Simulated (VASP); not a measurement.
# SnO: single point with PBE+D3(BJ)

SnO, a slab with vacuum:

```xyz
8
Lattice="3.8202 0.0000 0.0000 0.0000 3.8202 0.0000 0.0000 0.0000 22.2261" Properties=species:S:1:pos:R:3 pbc="T T T"
Sn    2.8651    0.9550    4.5000
Sn    0.9550    2.8651    6.8630
Sn    1.9101    3.8202   12.1630
Sn    0.0000    5.7302   14.5261
O     0.9550    0.9550    5.6815
O     2.8651    2.8651    5.6815
O     0.0000    3.8202   13.3446
O     1.9101    5.7302   13.3446
```

This cell differs from its parent crystal: layers slid over each other.

```yaml
Program: VASP 6.6.1
Task: single point
Functional: PBE
Dispersion: D3(BJ)
Potentials_or_basis: VASP PAW PBE potentials, release 64 (Sn_d, O)
Cutoff: 520 eV
k_mesh: 7 × 7 × 1
Occupations: gaussian, width 0.05 eV
Spin: no spin polarisation
```

* Largest force: 0.136 eV/Å
* Band gap on the k mesh: 2.75 eV (least direct gap 2.78 eV)
* Dispersion energy per atom: -0.146 eV

Forces in eV/Å, atoms in the order of the input:
```
Sn   0.000  0.000 -0.091
Sn   0.000  0.000  0.136
Sn   0.000  0.000 -0.136
Sn   0.000  0.000  0.091
O    0.001 -0.002  0.002
O   -0.002  0.001  0.002
O    0.002 -0.001 -0.002
O   -0.001  0.002 -0.002
```

Levels at points of the mesh, in eV from the valence-band top:
```
           k point  band 37  band 38  band 39  band 40  band 41  band 42  band 43  band 44
(0.00, 0.00, 0.00)    -1.76    -1.76    -0.24    -0.03     2.75     3.05     3.05     3.51
```

It took 10 min on 1 thread of Oxide Virtual Turin-like Processor, with other jobs on the host, peak memory 0.41 GiB.

Caveat: the cell differs from its parent crystal (layers slid over each other); spin-orbit coupling is left out, which moves the levels of the heavy elements.
